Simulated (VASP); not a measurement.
Crystal: ZnF2.

```xyz
3
Lattice="0.0000 2.4927 2.4927 2.4927 0.0000 2.4927 2.4927 2.4927 0.0000" Properties=species:S:1:pos:R:3 pbc="T T T"
Zn    0.0000    0.0000    0.0000
F     1.2463    1.2463    1.2463
F     3.7390    3.7390    3.7390
```

Base run:

| Quantity | Value |
| --- | --- |
| Program | VASP 6.6.1 |
| Functional | PBE |
| Potentials or basis | VASP PAW PBE potentials, release 64 (Zn, F) |
| Cutoff | 600 eV |
| k mesh | 8 × 8 × 8 |
| Occupations | fermi-dirac, width 0.02 eV |
| Spin | no spin polarisation |

Its results: band gap on the k mesh 3.51 eV (least direct gap 4.19 eV); pressure 7.5 GPa.

Q: The run is repeated on the same cell with these changes: functional from PBE to r2SCAN; cutoff from 600 eV to 660 eV; occupations from fermi-dirac, width 0.02 eV to gaussian, width 0.01 eV. What comes out?

A: Band gap on the k mesh 4.26 eV (least direct gap 4.94 eV); pressure 0.3 GPa.

Caveats: the structure was generated, so it needn't be the stable form of ZnF2; the cell stands under pressure (at least some runs); the PAW data sets were made with another functional, which shifts forces and pressure a little (at least some runs).

A k mesh can miss the band edges.

Wall time of the runs with 3 atoms in the input: PBE single point, 15 s; r2SCAN single point, 64 s. They ran on one MPI rank of Intel Xeon Platinum 8488C (Sapphire Rapids). Launch command: `mpirun -np 1 vasp_std > vasp.out`. The times give a sense of scale, and aren't a controlled comparison. The hosts were shared, so the times are rough.
